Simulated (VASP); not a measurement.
PbO2:

```
CELL_PARAMETERS angstrom
-3.23898 3.23898 4.58061
3.23898 -3.23898 4.58061
3.23898 3.23898 -4.58061
ATOMIC_POSITIONS crystal
Pb 0.00000 0.00000 0.00000
Pb 0.25000 0.75000 0.50000
Pb 0.75000 0.25000 0.50000
O 0.53524 0.96476 0.00000
O 0.46476 0.46476 0.42951
O 0.50000 0.00000 0.50000
O 0.96476 0.53524 0.00000
O 0.03524 0.03524 0.57049
O 0.00000 0.50000 0.50000
```

- Program: VASP 6.6.1
- Task: relaxation of cell and atoms
- Functional: PBE
- Potentials or basis: VASP PAW PBE potentials, release 64 (Pb_d, O)
- Cutoff: 600 eV
- k mesh: 4 × 4 × 4
- Occupations: gaussian, width 0.1 eV
- Spin: no spin polarisation

At the start: pressure -10.8 GPa; volume 21.36 Å³/atom.

Q: How do energy, volume and symmetry change on relaxing?

A: Over 27 steps the energy falls by 386.3 meV/atom and the volume is 16.41 Å³/atom (-23.1 %); space group I-42m (No. 121, to 0.1 Å) before and after.

Step by step:
| step | energy change (eV) | largest force (eV/Å) | pressure (GPa) | volume (Å³) |
| --- | --- | --- | --- | --- |
| 1 | 0.0000 | 0.3539 | -10.76 | 192.22 |
| 2 | -1.4971 | 0.4280 | 0.49 | 155.03 |
| 3 | -1.4979 | 0.4248 | 0.13 | 155.69 |
| 4 | -1.5354 | 0.4546 | 0.14 | 155.54 |
| 5 | -1.6565 | 0.5668 | 0.12 | 155.09 |
| 6 | -1.9706 | 0.8618 | -0.67 | 154.13 |
| 7 | -2.7999 | 0.9532 | -3.49 | 152.06 |
| 8 | 0.1762 | 5.4531 | 9.52 | 147.29 |
| 9 | -2.9500 | 0.7714 | -3.53 | 151.57 |
| 10 | -3.0178 | 0.2618 | -2.97 | 150.39 |
| 11 | -3.0445 | 0.3917 | -3.37 | 150.89 |
| 12 | -3.0614 | 0.3368 | -3.21 | 150.59 |
| 13 | -3.0932 | 0.2145 | -2.64 | 149.67 |
| 14 | -3.0527 | 0.6172 | -1.05 | 147.85 |
| 15 | -3.0972 | 0.2268 | -2.35 | 149.28 |
| 16 | -3.1188 | 0.2157 | -2.19 | 149.02 |
| 17 | -3.1797 | 0.1821 | -1.70 | 148.22 |
| 18 | -3.2831 | 0.1201 | -0.58 | 146.61 |
| 19 | -3.3970 | 0.0652 | 2.13 | 143.35 |
| 20 | -3.4015 | 0.0833 | 3.02 | 142.41 |
| 21 | -3.4403 | 0.0948 | 2.10 | 143.91 |
| 22 | -3.4707 | 0.1280 | 0.58 | 146.78 |
| 23 | -3.4708 | 0.1300 | 0.53 | 146.93 |
| 24 | -3.4737 | 0.1106 | 0.25 | 147.31 |
| 25 | -3.4753 | 0.0814 | -0.19 | 147.92 |
| 26 | -3.4765 | 0.0405 | -0.07 | 147.81 |
| 27 | -3.4768 | 0.0187 | 0.05 | 147.73 |

Final structure:
```
Pb O
1.0
    -2.95377    2.95377    4.23295
     2.95377   -2.95377    4.23295
     2.95377    2.95377   -4.23295
Pb O
3 6
Cartesian
  0.0000 0.0000 0.0000
  2.9538 0.0000 2.1165
  0.0000 2.9538 2.1165
  0.9710 -0.9710 6.7785
  0.9710 0.9710 1.6874
  0.0000 2.9538 0.0000
  -0.9710 0.9710 6.7785
  1.9828 1.9828 -2.5455
  2.9538 0.0000 0.0000
```

Caveat: the volume moved by over 15 % at a fixed basis, so the end points are rough.

Run time: the PBE cell relaxation behind this (9 atoms in its input) took 50 min of wall time on one MPI rank of Intel Xeon Platinum 8488C (Sapphire Rapids). The command was `mpirun -np 1 vasp_std > vasp.out`. The host was shared with other jobs.
